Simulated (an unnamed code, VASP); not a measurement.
**MnO: VASP beside the unnamed code**

File POSCAR:

```
MnO
1.0
    2.9694859100      0.0000000000      0.0000000000
   -1.4847429600      2.5716502300      0.0000000000
    0.0000000000      0.0000000000      2.8980711300
Mn O
1 1
Direct
    0.0000000000      0.0000000000      0.0000000000
    0.6666666667      0.3333333333      0.5000000000
```

File INCAR.step1:

```
  PREC = Accurate
  ENCUT = 600
  EDIFF = 1E-5
  ISMEAR = -1
  SIGMA = 0.05
  LREAL = F
  LASPH = T
  NELM = 150
  ALGO = Normal
  LWAVE = T
  LCHARG = F
  ISPIN = 2
  MAGMOM = 4 0
  LORBIT = 11
  LMAXMIX = 4
  GGA = PE
  NBANDS = 20
  KPAR = 2
```

INCAR.step2

```
  PREC = Accurate
  ENCUT = 600
  EDIFF = 1E-6
  ISMEAR = -1
  SIGMA = 0.05
  LREAL = F
  LASPH = T
  NELM = 150
  ALGO = Normal
  ISIF = 3
  LWAVE = F
  LCHARG = F
  ISPIN = 2
  MAGMOM = 4 0
  LORBIT = 11
  LMAXMIX = 4
  GGA = PS
  LHFCALC = T
  AEXX = 0.25
  HFSCREEN = 0.207
  PRECFOCK = Normal
  IBRION = 2
  NSW = 60
  EDIFFG = -0.01
  ISTART = 1
  KPAR = 2
```

KPOINTS

```
Automatic mesh
0
Gamma
  5 5 5
```

File input:

```
crystal:
  lattice:
    - [2.96948591, 0.0, 0.0]
    - [-1.48474296, 2.57165023, 0.0]
    - [0.0, 0.0, 2.89807113]
  atoms:
    - { symbol: Mn, position: [0.0, 0.0, 0.0], spin: 4.0 }
    - { symbol: O, position: [0.6666666667, 0.3333333333, 0.5] }
hamiltonian:
  xc:
    exchange: hjs_pbesol
    correlation: pbesol
    exx: { coeff: 0.25, omega: 0.207 }
  pseudopotentials: { kind: paw }
magnetization:
  spin_polarized: true
kpoints:
  mp_grid: { grid: [5, 5, 5] }
scf:
  occupations: { method: fermi_dirac, width: 0.05 }
output:
  forces: true
  stress: true
  eigenvalues: true
relax:
  f_tol: 0.01
  max_steps: 40
  cell: { stress_tol: 0.05 }
```

Alike in both runs: task relaxation of cell and atoms; functional PBEsol-based screened hybrid with a share of 0.25 of exact exchange and HFSCREEN = 0.207; k mesh 5 × 5 × 5; occupations fermi-dirac, width 0.05 eV; collinear spin.

```csv
,VASP,unnamed code
version,VASP 6.6.1,unnamed code
potentials or method,"VASP PAW PBE potentials, release 64 (Mn_pv, O)",unnamed-code PAW
plane-wave cutoff (eV),600,420
valence electrons in the cell,19,21
```

The unnamed code gave:

| Property | Result |
| --- | --- |
| gap on the k mesh at the Fermi level, each at its own relaxed structure (eV) | 1.20 |
| net moment per atom (μB) | 2.50 |
| size of the moment on the site where the two differ most (μB) | 4.26 |
| relaxed volume (Å³/atom) | 10.82 |
| relaxed length of the cell vector where the two differ most in proportion (Å) | 2.766 |

Estimate VASP's values.

gap on the k mesh at the Fermi level, each at its own relaxed structure (eV): 1.20; net moment per atom (μB): 2.50; size of the moment on the site where the two differ most (μB): 4.55; relaxed volume (Å³/atom): 10.85; relaxed length of the cell vector where the two differ most in proportion (Å): 2.769.

VASP's potentials were made for PBE, not for PBEsol-based screened hybrid. Site moments also hang on the region over which each program counts them. VASP's potentials hold 19 valence electrons a cell and the unnamed code's 21, so a difference there can come from the potentials and not from the codes.

The k mesh is coarse, so the values compare programs but aren't converged. Noted on the unnamed code's run: the magnetic or orbital state may not be the lowest; odd divisions of the mesh miss points on the zone boundary, where band edges often lie, so the gap on the mesh can be too wide; the plane-wave basis is chosen anew once the cell has moved, so the energies of steps on either side of that aren't comparable.

Cost of the runs:

- unnamed code: 91 s of wall time on 1 NVIDIA H100 GPU, with 2 threads of an AMD EPYC 7R13 (Zen 3).

Each run was timed once on a shared host, so it is rough. The unnamed code's time covers its whole relaxation, of 7 steps. The unnamed code was a development build.
